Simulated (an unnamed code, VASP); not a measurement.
Bi: VASP beside the unnamed code

The input INCAR:

```
SYSTEM = Bi
ALGO     = Fast           ! electronic algorithm
EDIFF    = 1E-7           ! SCF threshold, eV
ENCUT    = 520            ! plane-wave cutoff, eV
GGA      = PS             ! functional
ISIF     = 2              ! what is computed and relaxed
ISMEAR   = 0              ! smearing method
LASPH    = .True.         ! aspherical terms in the spheres
LCHARG   = .False.        ! write CHGCAR
LREAL    = .False.        ! projectors in reciprocal space
LWAVE    = .False.        ! write WAVECAR
NBANDS   = 22             ! bands
NELM     = 80             ! most SCF steps
PREC     = Accurate       ! precision mode
SIGMA    = 0.15           ! smearing width, eV
```

KPOINTS

```
k-points
0
Gamma
  12 12 12
  0 0 0
```

Contents of POSCAR:

```
Bi
1.0
    2.3070946736      1.3320017308      3.8946900000
   -2.3070946736      1.3320017308      3.8946900000
    0.0000000000     -2.6640034616      3.8946900000
Bi
2
Direct
    0.2338900000      0.2338900000      0.2338900000
    0.7661100000      0.7661100000      0.7661100000
```

Input for the unnamed code:

```yaml
crystal:
  lattice:
    - [2.3070946736, 1.3320017308, 3.89469]
    - [-2.3070946736, 1.3320017308, 3.89469]
    - [0.0, -2.6640034616, 3.89469]
  atoms:
    - { symbol: Bi, position: [0.23389, 0.23389, 0.23389] }
    - { symbol: Bi, position: [0.76611, 0.76611, 0.76611] }
basis:
  ecutwfc: 420
kpoints:
  mp_grid: { grid: [12, 12, 12] }
hamiltonian:
  xc: pbesol
scf:
  occupations: { method: gaussian, width: 0.15 }
output:
  forces: true
  stress: true
  eigenvalues: true
```

Change from the starting cell: strain +0.015 along x and y, -0.015 along z, atoms carried along.

Alike in both runs: task single point; functional PBEsol; k mesh 12 × 12 × 12; occupations gaussian, width 0.15 eV; no spin polarisation.

|  | VASP | unnamed code |
| --- | --- | --- |
| version | VASP 6.6.1 | unnamed code |
| potentials or method | VASP PAW PBE potentials, release 64 (Bi_d) | scalar-relativistic, plane waves, PAW |
| plane-wave cutoff (eV) | 520 | 420 |
| valence electrons in the cell | 30 | 30 |

|  | VASP | unnamed code | unnamed code less VASP |
| --- | --- | --- | --- |
| gap on the k mesh at the Fermi level (eV) | none | none | - |
| pressure (GPa) | -1.5 | -1.4 | +0.06 |
| traceless stress, the component that is largest in VASP (GPa) | 0.73 | 0.73 | 0.000 |
| rms of the force components (eV/Å) | 0.063 | 0.060 | -0.0032 |

VASP's potentials were made for PBE, not for PBEsol. Atom by atom the forces differ by 0.003 eV/Å (rms over components). A gap of «none» marks a metal or a gap that the smearing closes.

Neither program's run includes spin-orbit coupling.

Run times:

|  | VASP | unnamed code |
| --- | --- | --- |
| wall time | not given | 14 s |
| run on | 1 core | 1 thread |
| processor | Intel Xeon 6975P-C (Granite Rapids) | Arm Neoverse V1 |
| launch command | `mpirun -np 1 vasp_std > vasp.out` | `dft run input.yaml --threads 1 --pin off --max-ram 2560MiB --backend cpu --events-out ev --progress --plain --runs-dir out` |

Each run was timed once on a shared host, so it is rough. A run may also have computed things that aren't shown. The unnamed code was a development build. These times show the scale of the cost.
